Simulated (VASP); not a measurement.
## Mn: single point with PBE

Crystal: Mn.

```
Mn
1.0
     0.00000    1.76409    1.76409
     1.76409    0.00000    1.76409
     1.76409    1.76409    0.00000
Mn
1
Direct
  0.00000 0.00000 0.00000
```

This isn't the form of Mn at room conditions, which is a 58-atom cubic cell.

* Program: VASP 6.6.1
* Task: single point
* Functional: PBE
* Potentials or basis: VASP PAW PBE potentials, release 64 (Mn_pv)
* Cutoff: 520 eV
* k mesh: 20 × 20 × 20
* Occupations: gaussian, width 0.05 eV
* Spin: collinear spin, ferromagnetic start
* Starting moments: [0.18] μB

```json
{"Pressure": "-5.9 GPa", "Net moment": "0.09 μB per cell", "Site moments": "Mn +0.09 μB", "Valence electrons inside the program's atomic spheres": "Mn 11.94"}
```

Levels at points of the mesh, in eV from the Fermi level:
Spin up:
| k point | band 4 | band 5 | band 6 | band 7 | band 8 | band 9 | band 10 | band 11 |
| --- | --- | --- | --- | --- | --- | --- | --- | --- |
| (0.00, 0.00, 0.00) | -8.23 | -1.14 | -1.14 | -1.14 | 0.44 | 0.44 | 21.25 | 26.89 |
| (0.50, 0.00, 0.00) | -4.45 | -1.28 | -1.28 | 0.45 | 1.60 | 1.60 | 8.77 | 20.07 |
| (0.50, 0.50, 0.00) | -4.64 | -3.82 | 1.54 | 1.92 | 1.92 | 3.43 | 11.96 | 15.64 |
Spin down:
```csv
k point,band 3,band 4,band 5,band 6,band 7,band 8,band 9,band 10,band 11,band 12
"(0.00, 0.00, 0.00)",-47.63,-8.20,-1.09,-1.09,-1.09,0.59,0.59,21.24,26.93,26.93
"(0.50, 0.00, 0.00)",-47.72,-4.42,-1.18,-1.18,0.47,1.70,1.70,8.82,20.07,25.82
"(0.50, 0.50, 0.00)",-47.88,-4.55,-3.78,1.69,1.97,1.97,3.45,12.05,15.68,15.68
```

It took 46 s on 1 thread of Intel(R) Xeon(R) 6975P-C (Granite Rapids) (shared host), peak memory 0.18 GiB.

Caveat: the cell stands under tension.
